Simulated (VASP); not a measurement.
A run of VASP 6.6.1:

INCAR

```
  ALGO = Normal
  EDIFF = 1E-6
  ENCUT = 520
  GGA = PE
  GGA_COMPAT = False
  ISIF = 2
  ISMEAR = -1
  LASPH = True
  LCHARG = False
  LREAL = Auto
  LWAVE = False
  NBANDS = 159
  NELM = 120
  PREC = Accurate
  SIGMA = 0.01
```

Contents of KPOINTS:

```
k-points
0
Gamma
  1 1 1
```

File POSCAR:

```
Zn15O16
1.0
    6.5588355000      0.0000000000      0.0000000000
   -3.2794177500      5.6801181700      0.0000000000
    0.0000000000      0.0000000000     10.5863357400
Zn O
15 16
Direct
    0.3387916910      0.1797812949      0.2534656057
    0.1639850501      0.3324538229     -0.0030962555
    0.3487098728      0.1996072909      0.7310734507
   -0.0541794047      0.3933988578      0.5276443273
    0.3163447390      0.6570044651      0.2609702798
    0.1720312969      0.8462242961     -0.0010744039
    0.3223389668      0.6677670933      0.7483394816
    0.1921826678      0.8865752171      0.4946412176
    0.8242370078      0.1506069019      0.2503509302
    0.6662662377      0.3324189644     -0.0031032456
    0.8206881039      0.1435279999      0.7598444067
    0.8385040713      0.6569456635      0.2609814262
    0.6560629134      0.8142612287      0.0084789489
    0.8432845612      0.6677339954      0.7483458105
    0.6439800893      0.7900788092      0.5007238699
    0.3441121550      0.1907064198      0.4313943098
    0.1567446344      0.3278716999      0.1842941739
    0.3389764743      0.1801624490      0.9251530691
    0.1403352214      0.3394006854      0.6892774024
    0.2949835374      0.6585451021      0.4485709802
    0.1685315786      0.8392184559      0.1867687790
    0.3283002158      0.6686885530      0.9379067738
    0.1785534112      0.8592432154      0.6859445212
    0.8027503749      0.1074683628      0.4294482162
    0.6689040662      0.3278090251      0.1843058871
    0.8229486674      0.1480497368      0.9475493926
    0.6968406339      0.3393505104      0.6893641180
    0.8614021709      0.6583815491      0.4485745698
    0.6505820924      0.8032626899      0.1969480329
    0.8382274397      0.6686607367      0.9379234934
    0.6551929010      0.8124864416      0.6889639795
```

Potentials or basis: VASP PAW PBE potentials, release 64 (Zn, O).

The run is started by

```bash
$ cat potpaw_PBE.64/Zn/POTCAR potpaw_PBE.64/O/POTCAR > POTCAR
$ mpirun -np 1 vasp_gam > vasp.out
```

Hardware: 1 thread of Intel Xeon 8481C (shared host).

Q: Estimate the wall time of this run.

A: It took 4.4 min on 1 thread of Intel Xeon 8481C, with other jobs on the host, peak memory 0.45 GiB. Counts: scf iterations 28, k points 1.
